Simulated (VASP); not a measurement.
Set up this calculation in VASP 6.6.1, as the native input.

```
Task                   : single point
Functional             : PBE
Potentials or basis    : VASP PAW PBE potentials, release 64 (Ti_sv, Se, Te)
Cutoff                 : 400 eV
k mesh                 : 6 × 6 × 1
Occupations            : fermi-dirac, width 0.001 eV
Spin                   : no spin polarisation
Dipole correction      : yes
Further INCAR settings : ALGO = Normal; EDIFF = 1e-06; NBANDS = 19; NELMDL = -8
```

The structure of TiTeSe lies in POSCAR:

```
TiTeSe
1.0
    3.6831555593      0.0000000000      0.0000000000
   -1.8415777796      3.1897062804      0.0000000000
    0.0000000000      0.0000000000     30.7625539864
Ti Se Te
1 1 1
Direct
    0.0000000000      0.0000000000      0.2972932513
    0.3333333333      0.6666666667      0.3421224658
    0.6666666667      0.3333333333      0.2382747377
```

These files were run (other wordings do the same):

INCAR

```
SYSTEM = TiTeSe
ALGO = Normal
DIPOL = 0.5 0.5 0.293
EDIFF = 1E-6
ENCUT = 400
GGA = PE
GGA_COMPAT = .False.
IDIPOL = 3
ISIF = 2
ISMEAR = -1
LASPH = .True.
LCHARG = .False.
LDIPOL = .True.
LREAL = .False.
LWAVE = .False.
NBANDS = 19
NELM = 120
NELMDL = -8
PREC = Accurate
SIGMA = 0.001
```

KPOINTS

```
k-points
0
Gamma
  6 6 1
  0 0 0
```

Potentials or basis: VASP PAW PBE potentials, release 64 (Ti_sv, Se, Te).

Run with:

```sh
$ cat potpaw_PBE.64/Ti_sv/POTCAR potpaw_PBE.64/Se/POTCAR potpaw_PBE.64/Te/POTCAR > POTCAR
$ mpirun -np 1 vasp_std > vasp.out
```

It gave:

```json
{
 "Largest force": "0.235 eV/Å",
 "Band gap on the k mesh": "zero (bands 12 and 13 overlap by 0.30 eV)"
}
```

Caveat: spin-orbit coupling is left out, which moves the levels of the heavy elements.

It took 73 s on 1 thread of Intel Xeon 8481C (shared host), peak memory 0.34 GiB.
